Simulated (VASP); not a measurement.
# NiSb (P6_3/mmc) in VASP: single point with LDA+U

Aim: the single point of NiSb with LDA+U.

Everything below comes from runs of VASP 6.6.1. Logs are shortened: lines on timing, memory, paths and dates and some standing lists are left out, and cuts for length are marked.

**1. The cell of the first run**

The structure is hexagonal, space group P6_3/mmc (No. 194). The conventional cell has a = 3.966 Å, b = 3.966 Å, c = 5.174 Å, α = 90.00°, β = 90.00°, γ = 120.00°. Ni (site symmetry -3m) has 2 Ni at 2.59 Å and 6 Sb at 2.63 Å within 3.4 Å. Within 3.5 Å of Sb (site symmetry -6m2) lie 6 Ni at 2.63 Å and 6 Sb at 3.45 Å.

**2. Single point, LDA+U**

Contents of INCAR:

```
  PREC = Accurate
  ENCUT = 690
  EDIFF = 1E-6
  ISMEAR = 0
  SIGMA = 0.1
  LREAL = F
  LASPH = T
  NELM = 200
  ALGO = Normal
  ISIF = 2
  LWAVE = F
  LCHARG = F
  LMAXMIX = 4
  LDAU = T
  LDAUTYPE = 2
  LDAUL = 2 -1
  LDAUU = 3.6 0
  LDAUJ = 0 0
  LDAUPRINT = 1
  NBANDS = 41
  GGA_COMPAT = F
```

Contents of KPOINTS:

```
regular mesh
0
Gamma
  3 3 2
```

Contents of POSCAR:

```
NiSb
1.0
    3.9660934360      0.0000000000      0.0000000000
   -1.9830467180      3.4347376694      0.0000000000
    0.0000000000      0.0000000000      5.1740407271
Ni Sb
2 2
Direct
    0.0000000000      0.0000000000      0.0000000000
    0.0000000000      0.0000000000      0.5000000000
    0.3333333333      0.6666666667      0.2500000000
    0.6666666667      0.3333333333      0.7500000000
```

Potentials or basis: VASP PAW LDA potentials, release 64 (Ni_sv_GW, Sb_d_GW).

Launch:

```console
$ cat potpaw_LDA.64/Ni_sv_GW/POTCAR potpaw_LDA.64/Sb_d_GW/POTCAR > POTCAR
$ mpirun -np 1 vasp_std > vasp.out
```

OUTCAR:

```text
PREC = Accurate
   ENCUT = 690
   EDIFF = 1E-6
   ISMEAR = 0
   LREAL = F
   LASPH = T
   NELM = 200
   ISIF = 2

 ion  position               nearest neighbor table
   1  0.000  0.000  0.000-   2 2.59   2 2.59   4 2.63   3 2.63   4 2.63   3 2.63   4 2.63   3 2.63

   2  0.000  0.000  0.500-   1 2.59   1 2.59   4 2.63   3 2.63   4 2.63   3 2.63   4 2.63   3 2.63

   3  0.333  0.667  0.250-   1 2.63   2 2.63   1 2.63   2 2.63   1 2.63   2 2.63
   4  0.667  0.333  0.750-   1 2.63   2 2.63   1 2.63   2 2.63   1 2.63   2 2.63

  LATTYP: Found a hexagonal cell.
 ALAT       =     3.9660934360
 C/A-ratio  =     1.3045685410

  Lattice vectors:

 A1 = (   3.9660934360,   0.0000000000,   0.0000000000)
 A2 = (  -1.9830467180,   3.4347376694,   0.0000000000)
 A3 = (   0.0000000000,   0.0000000000,   5.1740407271)

Analysis of symmetry for initial positions (statically):
=====================================================================
 Subroutine PRICEL returns:
 Original cell was already a primitive cell.

 Routine SETGRP: Setting up the symmetry group for a
 hexagonal supercell.

 Subroutine GETGRP returns: Found 24 space group operations
 (whereof 12 operations were pure point group operations)
 out of a pool of 24 trial point group operations.

The static configuration has the point symmetry D_3d.
 The point group associated with its full space group is D_6h.

Analysis of symmetry for dynamics (positions and initial velocities):
=====================================================================
 Subroutine PRICEL returns:
 Original cell was already a primitive cell.

 Routine SETGRP: Setting up the symmetry group for a
 hexagonal supercell.

 Subroutine GETGRP returns: Found 24 space group operations
 (whereof 12 operations were pure point group operations)
 out of a pool of 24 trial point group operations.

The dynamic configuration has the point symmetry D_3d.
 The point group associated with its full space group is D_6h.

 Subroutine INISYM returns: Found 24 space group operations
[... 165 lines left out ...]
  0.0000  0.7869 -0.0000  0.0000 -0.0525
 -0.0000 -0.0000  0.8309  0.0000  0.0000
 -0.0525  0.0000  0.0000  0.7869 -0.0000
 -0.0000 -0.0525  0.0000 -0.0000  0.8106

spin component  2

  0.8106  0.0000 -0.0000 -0.0525 -0.0000
  0.0000  0.7869 -0.0000  0.0000 -0.0525
 -0.0000 -0.0000  0.8309  0.0000  0.0000
 -0.0525  0.0000  0.0000  0.7869 -0.0000
 -0.0000 -0.0525  0.0000 -0.0000  0.8106

 occupancies and eigenvectors

  o =  0.7449  v =  0.6244  0.0000 -0.0000  0.7811  0.0000  0.0000  0.0000  0.0000  0.0000  0.0000      0.0000  0.0000  0.0000  0.0000  0.0000  0.0000  0.0000  0.0000  0.0000  0.0000
  o =  0.7449  v =  0.0000  0.0000  0.0000  0.0000  0.0000  0.6244  0.0000 -0.0000  0.7811  0.0000      0.0000  0.0000  0.0000  0.0000  0.0000  0.0000  0.0000  0.0000  0.0000  0.0000
  o =  0.7449  v =  0.0000 -0.7811  0.0000  0.0000 -0.6244  0.0000  0.0000  0.0000  0.0000  0.0000      0.0000  0.0000  0.0000  0.0000  0.0000  0.0000  0.0000  0.0000  0.0000  0.0000
  o =  0.7449  v =  0.0000  0.0000  0.0000  0.0000  0.0000  0.0000 -0.7811  0.0000  0.0000 -0.6244      0.0000  0.0000  0.0000  0.0000  0.0000  0.0000  0.0000  0.0000  0.0000  0.0000
  o =  0.8309  v =  0.0000  0.0000  0.0000  0.0000  0.0000 -0.0000 -0.0000 -1.0000  0.0000  0.0000      0.0000  0.0000  0.0000  0.0000  0.0000  0.0000  0.0000  0.0000  0.0000  0.0000
  o =  0.8309  v = -0.0000 -0.0000 -1.0000  0.0000  0.0000  0.0000  0.0000  0.0000  0.0000  0.0000      0.0000  0.0000  0.0000  0.0000  0.0000  0.0000  0.0000  0.0000  0.0000  0.0000
  o =  0.8525  v =  0.7811 -0.0000  0.0000 -0.6244  0.0000  0.0000  0.0000  0.0000  0.0000  0.0000      0.0000  0.0000  0.0000  0.0000  0.0000  0.0000  0.0000  0.0000  0.0000  0.0000
  o =  0.8525  v =  0.0000  0.0000  0.0000  0.0000  0.0000  0.7811 -0.0000  0.0000 -0.6244  0.0000      0.0000  0.0000  0.0000  0.0000  0.0000  0.0000  0.0000  0.0000  0.0000  0.0000
  o =  0.8525  v = -0.0000 -0.6244  0.0000  0.0000  0.7811  0.0000  0.0000  0.0000  0.0000  0.0000      0.0000  0.0000  0.0000  0.0000  0.0000  0.0000  0.0000  0.0000  0.0000  0.0000
  o =  0.8525  v =  0.0000  0.0000  0.0000  0.0000  0.0000 -0.0000 -0.6244  0.0000  0.0000  0.7811      0.0000  0.0000  0.0000  0.0000  0.0000  0.0000  0.0000  0.0000  0.0000  0.0000

 number of electron      66.0000014 magnetization

 Free energy of the ion-electron system (eV)
  ---------------------------------------------------
  ext. energy  EPLUGINS =         0.00000000
  ---------------------------------------------------
  free energy    TOTEN  =       -19.89152292 eV

  energy without entropy =      -19.87921768  energy(sigma->0) =      -19.88537030

 E-fermi :   7.4159     XC(G=0): -12.1624

 val. band max:        7.3451713996   @ k =   0.3333   0.0000   0.0000
 cond. band min:       7.7162005734   @ k =   0.3333   0.0000   0.5000
 fundamental gap:      0.3710291738
 Fermi energy:         7.4158916048

 k-point     1 :       0.0000    0.0000    0.0000
  band No.  band energies     occupation
      1     -94.0183      2.00000
      2     -94.0110      2.00000
      3     -55.0887      2.00000
      4     -55.0887      2.00000
      5     -55.0811      2.00000
      6     -55.0811      2.00000
[... 253 lines left out ...]
     40      14.8894      0.00000
     41      15.8589      0.00000

------------------------ aborting loop because EDIFF is reached ----------------------------------------

  FORCE on cell =-STRESS in cart. coord.  units (eV):
  Direction    XX          YY          ZZ          XY          YZ          ZX
  --------------------------------------------------------------------------------------
  -------------------------------------------------------------------------------------
  Total       -3.9624756     -3.9624756     -1.7868326      0.0000000      0.0000000     -0.0000000
  in kB      -90.0722104    -90.0722104    -40.6170223      0.0000000      0.0000000     -0.0000000
  external PRESSURE =     -73.5871477 kB  Pullay stress =       0.0000000 kB

 VOLUME and BASIS-vectors are now :
 -----------------------------------------------------------------------------
  energy-cutoff  :      690.00
  volume of cell :       70.48
      direct lattice vectors                 reciprocal lattice vectors
     3.966093436  0.000000000  0.000000000     0.252137277  0.145571525  0.000000000
    -1.983046718  3.434737669  0.000000000     0.000000000  0.291143050  0.000000000
     0.000000000  0.000000000  5.174040727     0.000000000  0.000000000  0.193272541

 POSITION                                       TOTAL-FORCE (eV/Angst)
 -----------------------------------------------------------------------------------
      0.00000      0.00000      0.00000        -0.000000      0.000000     -0.000000
      0.00000      0.00000      2.58702        -0.000000      0.000000     -0.000000
     -0.00000      2.28983      1.29351        -0.000000      0.000000     -0.000000
      1.98305      1.14491      3.88053         0.000000     -0.000000      0.000000
 -----------------------------------------------------------------------------------
    total drift:                               -0.000000      0.000000     -0.000000

  FREE ENERGIE OF THE ION-ELECTRON SYSTEM (eV)
  ---------------------------------------------------
  free  energy   TOTEN  =       -19.8915229181 eV

  energy  without entropy=      -19.8792176798  energy(sigma->0) =      -19.88537030
```

stdout:

```text
POSCAR found type information on POSCAR NiSb
 POSCAR found :  2 types and       4 ions
 scaLAPACK will be used
 LDA part: xc-table for (Slater(with rela. corr.)+CA(PZ))
 , standard interpolation
 POSCAR, INCAR and KPOINTS ok, starting setup
 FFT: planning ... GRIDC
 FFT: planning ... GRID_SOFT
 FFT: planning ... GRID
 WAVECAR not read
 entering main loop
```

It took 32 s on 1 thread of AMD EPYC 9R45 (Zen 5), shared host; peak memory 0.18 GiB.

Results:

| Property | Result |
| --- | --- |
| Free energy | -19.8915 eV |
| Pressure | -7.4 GPa |
| Band gap on the k mesh | zero (bands 33 and 34 overlap by 3.46 eV) |

Eigenvalues of the final occupation matrices:
| site | spin | trace | eigenvalues |
| --- | --- | --- | --- |
| site 1 d | 1 | 4.03 | 0.74 0.74 0.83 0.85 0.85 |
| site 1 d | 2 | 4.03 | 0.74 0.74 0.83 0.85 0.85 |
| site 2 d | 1 | 4.03 | 0.74 0.74 0.83 0.85 0.85 |
| site 2 d | 2 | 4.03 | 0.74 0.74 0.83 0.85 0.85 |

Caveat: the k points lie up to 0.61 Å⁻¹ apart, too coarse for converged energies and pressures of a metal; spin-orbit coupling is left out, which moves the levels of the heavy elements; U without spin polarisation on a metal has little footing; the U is typed as a test and isn't derived for this compound. Spin polarisation is off, so any magnetic state and its effect on volume and gap are missing.

The gap in the log of VASP goes by the Fermi energy; the results here count the filled bands.